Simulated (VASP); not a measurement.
# Rh (R-3m) in VASP: notebook

Runs on Rh. Level: r2SCAN. Tasks: single point.

Program: VASP 6.6.1. These are calculated values, not measurements. Logs are shortened: lines on timing, memory, paths and dates and some standing lists are left out, and cuts for length are marked.

## 1. The cell of the first run

Symmetry: R-3m, No. 166, trigonal system. The conventional cell has a = 2.755 Å, b = 2.755 Å, c = 6.276 Å, α = 90.00°, β = 90.00°, γ = 120.00°. Within 3.5 Å of Rh (site symmetry -3m) lie 12 Rh at 2.63 to 2.76 Å.

## 2. Single point, r2SCAN

POSCAR reads:

```
Rh
1.0
   -0.0909117911      1.8571980184      1.8571980184
    1.8571980184     -0.0909117911      1.8571980184
    1.8571980184      1.8571980184     -0.0909117911
Rh
1
Direct
    0.0000000000      0.0000000000      0.0000000000
```

INCAR.step1 reads:

```
  PREC = Accurate
  ENCUT = 680
  ISMEAR = 0
  SIGMA = 0.15
  LREAL = F
  LASPH = T
  NELM = 120
  NBANDS = 14
  GGA = PE
  ALGO = Normal
  EDIFF = 1E-5
  LWAVE = T
  LCHARG = F
  GGA_COMPAT = F
```

INCAR.step2 reads:

```
  PREC = Accurate
  ENCUT = 680
  EDIFF = 1E-6
  ISMEAR = 0
  SIGMA = 0.15
  LREAL = F
  LASPH = T
  NELM = 120
  ALGO = Normal
  ISIF = 2
  LWAVE = F
  LCHARG = F
  METAGGA = R2SCAN
  LMIXTAU = T
  NBANDS = 14
  ISTART = 1
  GGA_COMPAT = F
```

KPOINTS reads:

```
regular mesh
0
Gamma
  24 24 24
```

Potentials or basis: VASP PAW PBE potentials, release 64 (Rh_sv_GW).

Launch:

```bash
> cat potpaw_PBE.64/Rh_sv_GW/POTCAR > POTCAR
> cp INCAR.step1 INCAR
> mpirun -np 1 vasp_std > vasp.out
> cp INCAR.step2 INCAR
> mpirun -np 1 vasp_std > vasp.out
```

OUTCAR:

```text
PREC = Accurate
   ENCUT = 680
   EDIFF = 1E-6
   ISMEAR = 0
   LREAL = F
   LASPH = T
   NELM = 120
   ISIF = 2
   METAGGA = R2SCAN
   ISTART = 1

 ion  position               nearest neighbor table
   1  0.000  0.000  0.000-

  LATTYP: Found a trigonal (rhomboedric) cell.
 ALAT       =     2.6280475477
 COS(alpha) =     0.4505091948

  Lattice vectors:

 A1 = (  -0.0909117911,   1.8571980184,   1.8571980184)
 A2 = (   1.8571980184,  -0.0909117911,   1.8571980184)
 A3 = (   1.8571980184,   1.8571980184,  -0.0909117911)

Analysis of symmetry for initial positions (statically):
=====================================================================
 Subroutine PRICEL returns:
 Original cell was already a primitive cell.

 Routine SETGRP: Setting up the symmetry group for a
 trigonal (rhombohedral) supercell.

 Subroutine GETGRP returns: Found 12 space group operations
 (whereof 12 operations were pure point group operations)
 out of a pool of 12 trial point group operations.

The static configuration has the point symmetry D_3d.

Analysis of symmetry for dynamics (positions and initial velocities):
=====================================================================
 Subroutine PRICEL returns:
 Original cell was already a primitive cell.

 Routine SETGRP: Setting up the symmetry group for a
 trigonal (rhombohedral) supercell.

 Subroutine GETGRP returns: Found 12 space group operations
 (whereof 12 operations were pure point group operations)
 out of a pool of 12 trial point group operations.

The dynamic configuration has the point symmetry D_3d.

 Subroutine INISYM returns: Found 12 space group operations
 (whereof 12 operations are pure point group operations),
 and found     1 'primitive' translations

----------------------------------------------------------------------------------------

                                     Primitive cell

  volume of cell :      13.7516

  direct lattice vectors                    reciprocal lattice vectors
    -0.090911791  1.857198018  1.857198018    -0.250219569  0.263098518  0.263098518
     1.857198018 -0.090911791  1.857198018     0.263098518 -0.250219569  0.263098518
     1.857198018  1.857198018 -0.090911791     0.263098518  0.263098518 -0.250219569

  length of vectors
     2.628047548  2.628047548  2.628047548     0.448387659  0.448387659  0.448387659

  position of ions in fractional coordinates (direct lattice)
     0.000000000  0.000000000  0.000000000

  ion indices of the primitive-cell ions
   primitive index   ion index
[... 82 lines left out ...]
   TEBEG  =    0.0;   TEEND  =   0.0 temperature during run
   PSTRESS=    0.0 pullay stress
   NELECT =      17.0000    total number of electrons
   NUPDOWN=      -1.0000    fix difference up-down
   EMIN   =  10.00;   EMAX   =-10.00  energy-range for DOS
   EFERMI =   0.00;   METHOD = LEGACY
   ISMEAR =     0;   SIGMA  =   0.15  broadening in eV -4-tet -1-fermi 0-gaus
   EFERMI_NEDOS =   21; number of points for ismear=-14 and -15
   IALGO  =     38    algorithm
   IMIX   =      4    mixing-type and parameters
     AMIX     =   0.40;   BMIX     =  1.00
     AMIX_MAG =   1.60;   BMIX_MAG =  1.00
  volume/ion in A,a.u.               =      13.75        92.80
  Fermi-wavevector in a.u.,A,eV,Ry     =   1.757007  3.320261 42.002167  3.087072
  Thomas-Fermi vector in A             =   2.826445
   LORBIT       =      0    0 simple, 1 ext, 2 COOP (PROOUT), +10 PAW based schemes
   METAGGA = R2SCAN    functional components
   LHFCALC =     F    Hartree Fock is set to
   AEXX    =    0.0000 exact exchange contribution
   IVDW    =     0    specifies the selected vdW correction
   LEPSILON=     F    determine dielectric tensor
   LRPA    =     F    only Hartree local field effects (RPA)
 non-spin polarized calculation
 Gauss-broadening in eV      SIGMA  =   0.15
  energy-cutoff  :      680.00
  volume of cell :       13.75
 maximum number of plane-waves:       570
   NGX = 11   NGY = 11   NGZ = 11

 number of electron      16.9999999 magnetization

 Free energy of the ion-electron system (eV)
  ---------------------------------------------------
  ext. energy  EPLUGINS =         0.00000000
  ---------------------------------------------------
  free energy    TOTEN  =       -23.23465292 eV

  energy without entropy =      -23.22011893  energy(sigma->0) =      -23.22738592

 E-fermi :  10.6681     XC(G=0): -15.2609

 val. band max:       10.6667222582   @ k =   0.5000   0.3750   0.0000
 cond. band min:      10.6681058989   @ k =  -0.2083   0.3750   0.1250
 fundamental gap:      0.0013836407
 Fermi energy:        10.6681052591

 k-point     1 :       0.0000    0.0000    0.0000
  band No.  band energies     occupation
      1     -70.4816      2.00000
      2     -37.1120      2.00000
      3     -37.1120      2.00000
      4     -37.0853      2.00000
      5       2.5459      2.00000
      6       7.1395      2.00000
      7       7.1395      2.00000
      8       8.1454      2.00000
      9       9.6996      2.00000
     10       9.6996      2.00000
     11      27.1072      0.00000
     12      32.0907      0.00000
     13      32.0907      0.00000
     14      34.4863      0.00000
[... 377 lines left out ...]
      1     -70.3690      2.00000
      2     -37.8505      2.00000
      3     -37.1989      2.00000
      4     -37.1814      2.00000
      5       4.4453      2.00000
      6       6.9294      2.00000
      7       8.0744      2.00000
      8      10.0771      2.00000
      9      11.1864      0.00000
     10      11.8419      0.00000
     11      20.0227      0.00000
     12      27.2252      0.00000
     13      32.3621      0.00000
     14      33.8998      0.00000

 [... further k-points ...]

------------------------ aborting loop because EDIFF is reached ----------------------------------------

  FORCE on cell =-STRESS in cart. coord.  units (eV):
  Direction    XX          YY          ZZ          XY          YZ          ZX
  --------------------------------------------------------------------------------------
  -------------------------------------------------------------------------------------
  Total        0.1171015      0.1171015      0.1171015      0.7988309      0.7988309      0.7988309
  in kB       13.6433098     13.6433098     13.6433098     93.0705323     93.0705323     93.0705323
  external PRESSURE =      13.6433098 kB  Pullay stress =       0.0000000 kB

 VOLUME and BASIS-vectors are now :
 -----------------------------------------------------------------------------
  energy-cutoff  :      680.00
  volume of cell :       13.75
      direct lattice vectors                 reciprocal lattice vectors
    -0.090911791  1.857198018  1.857198018    -0.250219569  0.263098518  0.263098518
     1.857198018 -0.090911791  1.857198018     0.263098518 -0.250219569  0.263098518
     1.857198018  1.857198018 -0.090911791     0.263098518  0.263098518 -0.250219569

 POSITION                                       TOTAL-FORCE (eV/Angst)
 -----------------------------------------------------------------------------------
      0.00000      0.00000      0.00000         0.000000     -0.000000      0.000000
 -----------------------------------------------------------------------------------
    total drift:                                0.000000      0.000000     -0.000000

  FREE ENERGIE OF THE ION-ELECTRON SYSTEM (eV)
  ---------------------------------------------------
  free  energy   TOTEN  =       -23.2346529240 eV

  energy  without entropy=      -23.2201189258  energy(sigma->0) =      -23.22738592
```

OSZICAR.step1:

```text
N       E                     dE             d eps       ncg     rms          rms(c)
DAV:   1     0.305127366102E+03    0.30513E+03   -0.11396E+04 37202   0.180E+03
DAV:   2     0.100726212693E+02   -0.29505E+03   -0.26905E+03 36848   0.692E+02
DAV:   3    -0.698953946058E+01   -0.17062E+02   -0.16273E+02 53756   0.168E+02
DAV:   4    -0.738469029324E+01   -0.39515E+00   -0.39478E+00 41362   0.282E+01
DAV:   5    -0.741148325372E+01   -0.26793E-01   -0.26791E-01 62116   0.700E+00    0.570E+01
DAV:   6    -0.638830756554E+01    0.10232E+01   -0.21214E+00 57102   0.337E+01    0.240E+01
DAV:   7    -0.635652348574E+01    0.31784E-01   -0.67501E-02 60458   0.361E+00    0.806E+00
DAV:   8    -0.635287813610E+01    0.36453E-02   -0.12103E-02 46270   0.302E+00    0.215E-01
DAV:   9    -0.635286190792E+01    0.16228E-04   -0.32181E-04 59062   0.392E-01    0.116E-01
DAV:  10    -0.635285168801E+01    0.10220E-04   -0.13652E-05 30184   0.590E-02    0.239E-02
DAV:  11    -0.635285292311E+01   -0.12351E-05   -0.37478E-06 22234   0.549E-02
   1 F= -.63528529E+01 E0= -.63452447E+01  d E =-.152165E-01
```

Run time: 14 min. Hardware: 1 thread of Intel Xeon Platinum 8259CL at 2.50GHz (Skylake/Cascade Lake), shared host; peak memory 0.57 GiB.

Results:

```yaml
Free_energy: -23.2347 eV
Pressure: 1.4 GPa
Band_gap_on_the_k_mesh: zero (an odd number of electrons rules out a gap without spin polarisation)
```

Stress tensor (GPa, compression positive):
```
1.36 9.31 9.31
9.31 1.36 9.31
9.31 9.31 1.36
```

Levels at points of the mesh, in eV from the Fermi level:
```tsv
k point	band 6	band 7	band 8	band 9	band 10	band 11
(0.00, 0.00, 0.00)	-3.53	-3.53	-2.52	-0.97	-0.97	16.44
(0.50, 0.00, 0.00)	-3.75	-2.65	0.26	0.69	0.77	8.78
(0.50, 0.50, 0.00)	-6.15	0.42	1.00	1.23	3.54	12.94
(0.50, 0.50, 0.50)	-3.42	-3.42	0.83	0.83	1.76	10.28
```

Caveat: the PAW data sets were made with another functional, which shifts forces and pressure a little.

## 3. Single point, r2SCAN

POSCAR reads:

```
Rh
1.0
    0.0988473943      1.9522360377      1.9522360377
    1.9522360377      0.0988473943      1.9522360377
    1.9522360377      1.9522360377      0.0988473943
Rh
1
Direct
    0.0000000000      0.0000000000      0.0000000000
```

INCAR.step1 reads:

```
SYSTEM = Rh
ALGO     = Normal         ! electronic algorithm
EDIFF    = 1E-5           ! SCF threshold, eV
ENCUT    = 680            ! plane-wave cutoff, eV
GGA      = PE             ! functional
GGA_COMPAT= .False.      
ISMEAR   = 0              ! smearing method
LASPH    = .True.         ! aspherical terms in the spheres
LCHARG   = .False.        ! write CHGCAR
LREAL    = .False.        ! projectors in reciprocal space
LWAVE    = .True.         ! write WAVECAR
NBANDS   = 14             ! bands
NELM     = 120            ! most SCF steps
PREC     = Accurate       ! precision mode
SIGMA    = 0.15           ! smearing width, eV
```

INCAR.step2 reads:

```
SYSTEM = Rh
ALGO     = Normal         ! electronic algorithm
EDIFF    = 1E-6           ! SCF threshold, eV
ENCUT    = 680            ! plane-wave cutoff, eV
GGA_COMPAT= .False.      
ISIF     = 2              ! what is computed and relaxed
ISMEAR   = 0              ! smearing method
ISTART   = 1            
LASPH    = .True.         ! aspherical terms in the spheres
LCHARG   = .False.        ! write CHGCAR
LMIXTAU  = .True.       
LREAL    = .False.        ! projectors in reciprocal space
LWAVE    = .False.        ! write WAVECAR
METAGGA  = R2SCAN         ! meta-GGA
NBANDS   = 14             ! bands
NELM     = 120            ! most SCF steps
PREC     = Accurate       ! precision mode
SIGMA    = 0.15           ! smearing width, eV
```

KPOINTS reads:

```
k-points
0
Gamma
  24 24 24
  0 0 0
```

Potentials or basis: VASP PAW PBE potentials, release 64 (Rh_sv_GW).

Launch:

```bash
> cat potpaw_PBE.64/Rh_sv_GW/POTCAR > POTCAR
> cp INCAR.step1 INCAR
> mpirun -np 1 vasp_std > vasp.out
> cp INCAR.step2 INCAR
> mpirun -np 1 vasp_std > vasp.out
```

It took 12 min on 1 thread of AMD EPYC 9R45 (Zen 5), shared host; peak memory 0.55 GiB.

It converged, with:

- Free energy: -23.2278 eV
- Pressure: 1.7 GPa
- Band gap on the k mesh: zero (an odd number of electrons rules out a gap without spin polarisation)

Stress tensor (GPa, compression positive):
```
 1.74 -9.76 -9.76
-9.76  1.74 -9.76
-9.76 -9.76  1.74
```

Levels at points of the mesh, in eV from the Fermi level:
| k point | band 5 | band 6 | band 7 | band 8 | band 9 | band 10 | band 11 | band 12 |
| --- | --- | --- | --- | --- | --- | --- | --- | --- |
| (0.00, 0.00, 0.00) | -8.12 | -3.76 | -2.94 | -2.94 | -0.94 | -0.94 | 16.36 | 20.66 |
| (0.50, 0.00, 0.00) | -6.32 | -3.84 | -2.73 | 0.30 | 0.98 | 1.23 | 9.57 | 15.91 |
| (0.50, 0.50, 0.00) | -6.54 | -6.15 | 0.41 | 1.05 | 1.20 | 3.54 | 12.94 | 13.04 |
| (0.50, 0.50, 0.50) | -6.35 | -3.17 | -3.17 | 0.16 | 0.47 | 0.47 | 7.93 | 16.71 |

Caveat: the PAW data sets were made with another functional, which shifts forces and pressure a little.
